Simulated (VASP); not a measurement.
Here is a VASP 6.6.1 calculation.

File INCAR:

```
PREC = Accurate
ENCUT = 600
EDIFF = 1E-6
ISMEAR = 0
SIGMA = 0.05
LREAL = False
LASPH = True
NELM = 120
ALGO = Normal
ISIF = 2
LWAVE = False
LCHARG = False
GGA = PE
NBANDS = 33
GGA_COMPAT = False
```

KPOINTS

```
regular mesh
0
Gamma
  8 8 8
```

File POSCAR:

```
ZrO2
1.0
   -2.0557615643      2.0154525140      5.3809061738
    2.0557615643     -2.0154525140      5.3809061738
    2.0557615643      2.0154525140     -5.3809061738
Zr O
2 4
Direct
    0.0000000000      0.0000000000      0.0000000000
    0.7500000000      0.2500000000      0.5000000000
    0.7988244915      0.7988244915      0.0000000000
    0.2011755085      0.2011755085      0.0000000000
    0.9511755085      0.4511755085      0.5000000000
    0.5488244915      0.0488244915      0.5000000000
```

Potentials or basis: VASP PAW PBE potentials, release 64 (Zr_sv, O).

Run with:

```bash
$ cat potpaw_PBE.64/Zr_sv/POTCAR potpaw_PBE.64/O/POTCAR > POTCAR
$ mpirun -np 1 vasp_std > vasp.out
```

Problem. What does it give for the pressure?

Solution. -3.2 GPa.

Problem. What does it give for the largest force?

Solution. 0.470 eV/Å.

Problem. Predict the band gap on the k mesh.

Solution. 3.77 eV (least direct gap 3.95 eV).

Forces on the atoms (eV/Å):
```
Zr   0.000  0.000 -0.470
Zr   0.000  0.000  0.470
O    0.000  0.000 -0.061
O    0.000  0.000 -0.003
O    0.000  0.000  0.061
O    0.000  0.000  0.003
```

Caveat: the cell differs from its parent crystal (normal strain along x +0.0200, normal strain along z +0.0000); the stress differs along the axes, from -7 to -0 GPa. A k mesh can miss the band edges.

Time and hardware: the PBE single point behind this (6 atoms in its input) needed 11 min on one MPI rank of virtual AMD Turin. The host was shared with other jobs.
